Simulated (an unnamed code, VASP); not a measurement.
**Two plane-wave programs on TiC**

The input POSCAR:

```
TiC
1.0
    0.0000000000      2.1640000000      2.1640000000
    2.1640000000      0.0000000000      2.1640000000
    2.1640000000      2.1640000000      0.0000000000
Ti C
1 1
Direct
    0.0693160813      0.0693160813     -0.0693160813
    0.5000000000      0.5000000000      0.5000000000
```

The input INCAR.step1:

```
SYSTEM = TiC
PREC = Accurate
ENCUT = 520
ISMEAR = 0
SIGMA = 0.15
LREAL = .False.
LASPH = .True.
NELM = 100
NBANDS = 15
GGA = PE
ALGO = Normal
EDIFF = 1E-4
LWAVE = .True.
LCHARG = .False.
```

File INCAR.step2:

```
SYSTEM = TiC
PREC = Accurate
ENCUT = 520
EDIFF = 1E-7
ISMEAR = 0
SIGMA = 0.15
LREAL = .False.
LASPH = .True.
NELM = 100
ALGO = Normal
ISIF = 2
LWAVE = .False.
LCHARG = .False.
METAGGA = R2SCAN
LMIXTAU = .True.
NBANDS = 15
ISTART = 1
```

Contents of KPOINTS:

```
regular mesh
0
Gamma
  18 18 18
  0 0 0
```

Input for the unnamed code:

```yaml
crystal:
  lattice:
    - [0.0, 2.164, 2.164]
    - [2.164, 0.0, 2.164]
    - [2.164, 2.164, 0.0]
  atoms:
    - { symbol: Ti, position: [0.0693160813, 0.0693160813, -0.0693160813] }
    - { symbol: C, position: [0.5, 0.5, 0.5] }
basis:
  ecutwfc: 500
kpoints:
  mp_grid: { grid: [18, 18, 18] }
hamiltonian:
  xc: r2scan
scf:
  occupations: { method: gaussian, width: 0.15 }
output:
  forces: true
  stress: true
  eigenvalues: true
```

Change from the starting cell: all Ti atoms moved -0.300 Å, as atom 1 towards its neighbour atom 2 (C) at 2.164 Å.

Alike in both runs: task single point; functional r2SCAN; k mesh 18 × 18 × 18; occupations gaussian, width 0.15 eV; no spin polarisation.

|  | VASP | unnamed code |
| --- | --- | --- |
| version | VASP 6.6.1 | unnamed code |
| potentials or method | VASP PAW PBE potentials, release 64 (Ti_sv, C) | scalar-relativistic, plane waves, PAW |
| plane-wave cutoff (eV) | 520 | 500 |
| valence electrons in the cell | 16 | 16 |

VASP gave:

* gap on the k mesh at the Fermi level (eV): none
* pressure (GPa): 12.6
* traceless stress, the component that is largest in VASP (GPa): 21.53
* rms of the force components (eV/Å): 2.034

Question: Estimate the unnamed code's values.

Answer: gap on the k mesh at the Fermi level (eV): none; pressure (GPa): 11.5; traceless stress, the component that is largest in VASP (GPa): 20.89; rms of the force components (eV/Å): 1.978.

VASP's potentials were made for PBE, not for r2SCAN. Atom by atom the forces differ by 0.056 eV/Å (rms over components). A gap of «none» marks a metal or a gap that the smearing closes. The functional is the same, so the differences come from potentials, cutoffs and numerics.

Cost of the runs:

- unnamed code: 45 s of wall time on 1 thread of an Intel Xeon at 2.5 GHz (Skylake/Cascade Lake), started by `dft run input.yaml --threads 1 --pin off --max-ram 2560MiB --backend cpu --events-out ev --progress --plain --runs-dir out`.

Each time is that of a single run on a shared host, so it is rough. A run may also have computed things that aren't shown. The unnamed code was a development build.
